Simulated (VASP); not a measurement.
Input of a VASP 6.6.1 run:

Contents of INCAR:

```
SYSTEM = SiNi3
  PREC = Accurate
  ENCUT = 600
  EDIFF = 1E-6
  ISMEAR = -1
  SIGMA = 0.05
  LREAL = .FALSE.
  LASPH = .TRUE.
  NELM = 120
  ALGO = Normal
  ISIF = 2
  LWAVE = .FALSE.
  LCHARG = .FALSE.
  GGA = PE
  NBANDS = 25
  GGA_COMPAT = .FALSE.
```

KPOINTS

```
Automatic mesh
0
G
  7 7 7
  0 0 0
```

Contents of POSCAR:

```
SiNi3
1.0
    3.3152771549      0.0000000000      0.0000000000
    0.0000000000      3.3152771549      0.0000000000
    0.0000000000      0.0000000000      3.3152771549
Si Ni
1 3
Direct
    0.0000000000      0.0000000000      0.0000000000
    0.0000000000      0.5000000000      0.5000000000
    0.5000000000      0.0000000000      0.5000000000
    0.5000000000      0.5000000000      0.0000000000
```

Potentials or basis: VASP PAW PBE potentials, release 64 (Si, Ni).

The run is started by

```sh
$ cat potpaw_PBE.64/Si/POTCAR potpaw_PBE.64/Ni/POTCAR > POTCAR
$ mpirun -np 1 vasp_std > vasp.out
```

(1) Estimate the band gap on the k mesh.

(2) What does it give for the pressure?

Answers

(1) zero (bands 17 and 18 overlap by 0.24 eV).

(2) 52.9 GPa.

Caveat: the cell stands under pressure.

Run time: the PBE single point behind this (4 atoms in its input) needed 22 s (wall time) on one MPI rank of Intel Xeon 8481C. The host was shared with other jobs, which can slow a run.
